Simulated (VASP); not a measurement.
A run of VASP 6.6.1 is set up as follows.

INCAR

```
ALGO     = Normal         # electronic algorithm
EDIFF    = 1E-6           # SCF threshold, eV
ENCUT    = 500            # plane-wave cutoff, eV
GGA      = PE             # functional
GGA_COMPAT= False        
ISIF     = 2              # what is computed and relaxed
ISMEAR   = -1             # smearing method
LASPH    = True           # aspherical terms in the spheres
LCHARG   = True           # write CHGCAR
LELF     = True           # ELF
LREAL    = False          # projectors in reciprocal space
LVHAR    = True         
LWAVE    = False          # write WAVECAR
NBANDS   = 18             # bands
NELM     = 120            # most SCF steps
PREC     = Accurate       # precision mode
SIGMA    = 0.05           # smearing width, eV
```

KPOINTS

```
k-points
0
Gamma
  5 5 5
```

The input POSCAR:

```
Al3Pd
1.0
    4.7572565242      0.0000000000      0.0000000000
    0.0000000000      4.7572565242      0.0000000000
    0.0000000000      0.0000000000      4.7572565242
Pd Al
1 3
Direct
    0.0000000000      0.0000000000      0.0000000000
    0.5000000000      0.0000000000      0.0000000000
    0.0000000000      0.0000000000      0.5000000000
    0.0000000000      0.5000000000      0.0000000000
```

Potentials or basis: VASP PAW PBE potentials, release 64 (Pd, Al).

Run with:

```sh
$ cat potpaw_PBE.64/Pd/POTCAR potpaw_PBE.64/Al/POTCAR > POTCAR
$ mpirun -np 1 vasp_std > vasp.out
```

Task: Predict the band gap on the k mesh.

Result: Zero (an odd number of electrons rules out a gap without spin polarisation).

Task: What does it give for the pressure?

Result: 0.0 GPa.

Run time: the PBE single point behind this (4 atoms in its input) needed 16 s on one MPI rank of Intel Xeon (Emerald Rapids). The host was shared with other jobs.
